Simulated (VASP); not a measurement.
Crystal: MnH2O2.

```
Mn H O
1.0
     3.25000    0.00000    0.00000
    -1.62500    2.81458    0.00000
     0.00000    0.00000    4.48000
Mn H O
1 2 2
Direct
  0.00000 0.00000 0.00000
  0.33333 0.66667 0.44600
  0.66667 0.33333 0.55400
  0.33333 0.66667 0.22600
  0.66667 0.33333 0.77400
```

Base run:

| Property | Result |
| --- | --- |
| Program | VASP 6.6.1 |
| Functional | r2SCAN |
| Potentials or basis | VASP PAW PBE potentials, release 64 (Mn_pv, H, O) |
| Cutoff | 660 eV |
| k mesh | 7 × 7 × 5 |
| Occupations | fermi-dirac, width 0.1 eV |
| Spin | collinear spin, ferromagnetic start |
| Starting moments | [5.2, 0.0, 0.0, 0.0, 0.0] μB |
| Hubbard terms | Mn d U = 2.0 eV |

Its results: band gap on the k mesh 1.49 eV (least direct gap 1.67 eV); pressure 8.1 GPa; net moment 5.00 μB per cell; site moments Mn +4.61; H +0.01; O +0.07 μB; largest force 1.813 eV/Å.

Question: The run is repeated on the same cell with these changes: hubbard terms from Mn d U = 2.0 eV to Mn d U = 4.0 eV. What comes out?

Answer: Band gap on the k mesh 2.01 eV (least direct gap 2.19 eV); pressure 9.0 GPa; net moment 5.00 μB per cell; site moments Mn +4.66; H +0.01; O +0.06 μB; largest force 1.923 eV/Å.

Caveats: the PAW data sets were made with another functional, which shifts forces and pressure a little; a cell with one magnetic atom can't hold antiferromagnetic order, which such compounds often take; the stress differs along the axes, from 3 to 11 GPa (at least some runs); the stress differs along the axes, from 3 to 12 GPa (at least some runs).

A k mesh can miss the band edges.

Of two timed runs behind this (r2SCAN+U single point; inputs of 5 atoms), the shorter took 3.9 min of wall time and the longer 4.8 min, on one MPI rank of Intel Xeon 8259CL. Launch command: `mpirun -np 1 vasp_std > vasp.out`. The hosts were shared, so the times are rough.
